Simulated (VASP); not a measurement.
Here is a VASP 6.6.1 calculation.

File INCAR:

```
SYSTEM = Sn8O15
PREC     = Accurate       ! precision mode
ENCUT    = 520            ! plane-wave cutoff, eV
EDIFF    = 1E-6           ! SCF threshold, eV
ISMEAR   = 0              ! smearing method
SIGMA    = 0.01           ! smearing width, eV
LREAL    = .False.        ! projectors in reciprocal space
LASPH    = .True.         ! aspherical terms in the spheres
NELM     = 120            ! most SCF steps
ALGO     = Normal         ! electronic algorithm
ISIF     = 2              ! what is computed and relaxed
LWAVE    = .False.        ! write WAVECAR
LCHARG   = .True.         ! write CHGCAR
GGA      = PE             ! functional
LELF     = .True.         ! ELF
LVHAR    = .True.       
NBANDS   = 118            ! bands
GGA_COMPAT= .False.
```

KPOINTS

```
Automatic mesh
0
Gamma
  1 1 1
  0.25 0.25 0.25
```

POSCAR

```
Sn8O15
1.0
    4.8274600320      4.8274600320      0.0000000000
   -4.8274600320      4.8274600320      0.0000000000
    0.0000000000      0.0000000000      6.4759066843
Sn O
8 15
Direct
    0.0069410269      0.4996396153      0.2537708122
    0.4985737521      0.0005512600      0.2498325426
    0.0006702760      0.0003514842     -0.0003705251
    0.5035115660      0.5000379672     -0.0004533628
    0.0039098684      0.5008442092      0.7482548175
    0.4993704880      0.0004552797      0.7498881598
   -0.0013150637      0.0004591010      0.4995548418
    0.5011297555      0.5011424573      0.4995544036
    0.0036475273      0.8071017791      0.2514144484
    0.4921782672      0.3068233893      0.2503476442
    0.0019828631      0.1924021255      0.2507121706
    0.4920737773      0.6942910822      0.2495994683
    0.3066832186      0.0011770775     -0.0006038499
    0.8108856211      0.5011852729      0.0017158509
    0.1973082796      0.4997721835     -0.0004997196
    0.6933095811      0.0033283564      0.0003736271
    0.0020623435      0.8076956930      0.7482749983
    0.4951031608      0.3068087574      0.7486048608
    0.0024432599      0.1936285987      0.7481383961
    0.4980005501      0.6943503270      0.7501058015
    0.3060656556      0.0003727253      0.5000264017
    0.8038861845      0.5009887026      0.5005594685
    0.6923562602     -0.0002073248      0.4994005235
```

Potentials or basis: VASP PAW PBE potentials, release 64 (Sn_d, O).

Launch:

```sh
$ cat potpaw_PBE.64/Sn_d/POTCAR potpaw_PBE.64/O/POTCAR > POTCAR
$ mpirun -np 1 vasp_std > vasp.out
```

Question: What does it give for the band gap on the k mesh?

Answer: 1.80 eV.

Question: What does it give for the largest force?

Answer: 0.085 eV/Å.

Question: Estimate the pressure.

Answer: 1.8 GPa.

Stress tensor (GPa, compression positive):
```
 2.01 -1.44 -0.05
-1.44  2.04 -0.02
-0.05 -0.02  1.43
```

Caveat: spin-orbit coupling is left out, which moves the levels of the heavy elements.

Run time: the PBE single point behind this (23 atoms in its input) took 4.6 min on one MPI rank of Intel Xeon (Emerald Rapids). The host was shared with other jobs.
